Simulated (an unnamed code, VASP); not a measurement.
# TiPt3 in VASP and in the unnamed code

```
Ti Pt
1.0
     3.89700    0.00000    0.00000
     0.00000    3.89700    0.00000
     0.00000    0.00000    3.89700
Ti Pt
1 3
Direct
  0.00000 0.00000 0.00000
  0.00000 0.50000 0.50000
  0.50000 0.00000 0.50000
  0.50000 0.50000 0.00000
```

Alike in both runs: task single point; functional PBE; k mesh 12 × 12 × 12; occupations gaussian, width 0.1 eV; no spin polarisation.

|  | VASP | unnamed code |
| --- | --- | --- |
| version | VASP 6.6.1 | unnamed code |
| potentials or method | VASP PAW PBE potentials, release 64 (Ti_sv, Pt) | scalar-relativistic, plane waves, PAW |
| plane-wave cutoff (eV) | 500 | 420 |
| valence electrons in the cell | 42 | 66 |

```csv
,VASP,unnamed code,unnamed code less VASP
gap on the k mesh at the Fermi level (eV),none,none,-
pressure (GPa),9.7,10.1,+0.37
```

A gap of «none» marks a metal or a gap that the smearing closes. With one functional, cell and mesh, what is left measures potentials, basis and numerics. VASP's potentials hold 42 valence electrons a cell and the unnamed code's 66, so a difference there can come from the potentials and not from the codes.

Neither program's run includes spin-orbit coupling.

How long it took:

- unnamed code: 11 s of wall time on 1 thread of an Arm Neoverse V1, started by `dft run input.yaml --threads 1 --pin off --max-ram 2560MiB --backend cpu --events-out ev --progress --plain --runs-dir out`.

Each time is that of a single run on a shared host, so it is rough. A time includes anything else that the run computed. The unnamed code was a development build. These times show the scale of the cost.
